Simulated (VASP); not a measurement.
A run of VASP 6.6.1 is set up as follows.

INCAR

```
SYSTEM = Cl
PREC = Accurate
ENCUT = 600
EDIFF = 1E-6
ISMEAR = -1
SIGMA = 0.03
LREAL = .False.
LASPH = .True.
NELM = 80
ALGO = Normal
ISIF = 3
LWAVE = .False.
LCHARG = .False.
GGA = PE
IBRION = 2
NSW = 100
EDIFFG = -0.005
```

File KPOINTS:

```
Automatic mesh
0
Gamma
  19 19 10
  0 0 0
```

POSCAR

```
Cl
1.0
    2.5123336524      0.0000000000      0.0000000000
   -1.2561668262      2.1757447658      0.0000000000
    0.0000000000      0.0000000000      4.0699805169
Cl
2
Direct
    0.3333333333      0.6666666667      0.2500000000
    0.6666666667      0.3333333333      0.7500000000
```

Potentials or basis: VASP PAW PBE potentials, release 64 (Cl).

Run with:

```console
$ cat potpaw_PBE.64/Cl/POTCAR > POTCAR
$ mpirun -np 1 vasp_std > vasp.out
```

Estimate the relaxed cell.

a = 3.623 Å, b = 3.623 Å, c = 3.952 Å, α = 90.00°, β = 90.00°, γ = 120.00°.

Estimate the relaxed volume.

22.46 Å³/atom.

Predict the band gap on the k mesh.

zero (bands 7 and 8 overlap by 1.88 eV).

The path:
```tsv
step	energy change (eV)	largest force (eV/Å)	pressure (GPa)	volume (Å³)
1	0.0000	0.0000	97.14	22.25
2	-3.2927	0.0000	-3.35	51.79
3	-3.3869	0.0000	2.42	40.10
4	-3.4039	0.0000	-0.73	44.06
5	-3.4065	0.0000	-0.09	43.05
6	-3.4063	0.0000	0.28	42.54
7	-3.4065	0.0000	0.26	42.54
8	-3.4079	0.0000	0.25	42.55
9	-3.4139	0.0000	0.22	42.55
10	-3.4373	0.0000	0.17	42.55
11	-3.5152	0.0000	0.10	42.48
12	-3.6926	0.0000	0.76	42.06
13	-3.6679	0.0000	7.15	39.98
14	-3.7664	0.0000	3.61	41.07
15	-3.7682	0.0000	3.39	41.14
16	-3.7684	0.0000	3.39	41.14
17	-3.7690	0.0000	3.39	41.17
18	-3.7700	0.0000	3.39	41.23
19	-3.7714	0.0000	3.40	41.34
20	-3.7724	0.0000	3.41	41.55
21	-3.7744	0.0000	3.29	41.65
22	-3.7798	0.0000	2.95	41.93
23	-3.7891	0.0000	2.30	42.51
24	-3.8014	0.0000	1.14	43.67
25	-3.8030	0.0000	-0.81	46.07
26	-3.8058	0.0000	-0.03	45.03
27	-3.8058	0.0000	0.03	44.96
28	-3.8058	0.0000	0.01	44.96
29	-3.8058	0.0000	0.03	44.95
30	-3.8058	0.0000	0.03	44.93
31	-3.8058	0.0000	0.02	44.90
32	-3.8058	0.0000	0.02	44.92
```

Caveat: the volume moved by over 15 % at a fixed basis, so the end points are rough.

Run time: the PBE cell relaxation behind this (2 atoms in its input) needed 10 min of wall time on one MPI rank of Intel Xeon Platinum 8488C (Sapphire Rapids). The host was shared with other jobs.
